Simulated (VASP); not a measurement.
Input of a VASP 6.6.1 run:

Contents of INCAR:

```
PREC = Accurate
ENCUT = 500
EDIFF = 1E-6
ISMEAR = 0
SIGMA = 0.1
LREAL = F
LASPH = T
NELM = 120
ALGO = Normal
ISIF = 2
LWAVE = F
LCHARG = T
GGA = PE
LELF = T
LVHAR = T
NBANDS = 21
GGA_COMPAT = F
```

Contents of KPOINTS:

```
regular mesh
0
Gamma
  10 10 10
```

The input POSCAR:

```
Sn
1.0
    0.0000000000      3.2333428000      3.2333428000
    3.2333428000      0.0000000000      3.2333428000
    3.2333428000      3.2333428000      0.0000000000
Sn
2
Direct
    0.0000000000      0.0000000000      0.0000000000
    0.2500000000      0.2500000000      0.2500000000
```

Potentials or basis: VASP PAW PBE potentials, release 64 (Sn_d).

Launch:

```bash
$ cat potpaw_PBE.64/Sn_d/POTCAR > POTCAR
$ mpirun -np 1 vasp_std > vasp.out
```

**Question.** Estimate the pressure.

**Answer.** 3.7 GPa.

**Question.** Estimate the band gap on the k mesh.

**Answer.** Zero (bands 14 and 15 overlap by 0.07 eV).

Caveat: the cell stands under pressure; spin-orbit coupling is left out, which moves the levels of the heavy elements.

Timing: the PBE single point behind this (2 atoms in its input) took 72 s on one MPI rank of Intel Xeon 8481C. The host was shared with other jobs.
